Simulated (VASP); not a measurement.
Input of a VASP 6.6.1 run:

Contents of INCAR:

```
SYSTEM = AlN
PREC     = Accurate       ! precision mode
ENCUT    = 520            ! plane-wave cutoff, eV
EDIFF    = 1E-7           ! SCF threshold, eV
ISMEAR   = 0              ! smearing method
SIGMA    = 0.02           ! smearing width, eV
LREAL    = .FALSE.        ! projectors in reciprocal space
LASPH    = .TRUE.         ! aspherical terms in the spheres
NELM     = 120            ! most SCF steps
ALGO     = Normal         ! electronic algorithm
ISIF     = 2              ! what is computed and relaxed
LWAVE    = .FALSE.        ! write WAVECAR
LCHARG   = .FALSE.        ! write CHGCAR
GGA      = PE             ! functional
IBRION   = 2              ! ionic algorithm
NSW      = 60             ! ionic steps
EDIFFG   = -0.002         ! ionic threshold
GGA_COMPAT= .FALSE.      
NELMIN   = 4
```

The input KPOINTS:

```
Automatic mesh
0
G
  8 8 8
  0 0 0
```

Contents of POSCAR:

```
AlN
1.0
    0.0000000000      2.1792434307      2.2240001719
    2.1792434307      0.0000000000      2.2240001719
    2.1792434307      2.1792434307      0.0000000000
Al N
1 1
Direct
    0.0000000000      0.0000000000      0.0000000000
    0.2500000000      0.2500000000      0.2500000000
```

Potentials or basis: VASP PAW PBE potentials, release 64 (Al, N).

Run with:

```console
$ cat potpaw_PBE.64/Al/POTCAR potpaw_PBE.64/N/POTCAR > POTCAR
$ mpirun -np 1 vasp_std > vasp.out
```

Task: Predict the band gap on the k mesh.

Result: 3.25 eV (least direct gap 4.04 eV).

Final structure:
```
Al N
1.0
     0.00000    2.17924    2.22400
     2.17924    0.00000    2.22400
     2.17924    2.17924    0.00000
Al N
1 1
Direct
  0.00000 0.00000 0.00000
  0.25000 0.25000 0.25000
```

Caveat: the cell differs from its parent crystal (strained cell). A k mesh can miss the band edges.

The PBE relaxation behind this (2 atoms in its input) took 4.6 s (wall time) on one MPI rank of Intel Xeon 8481C. The host was shared with other jobs.
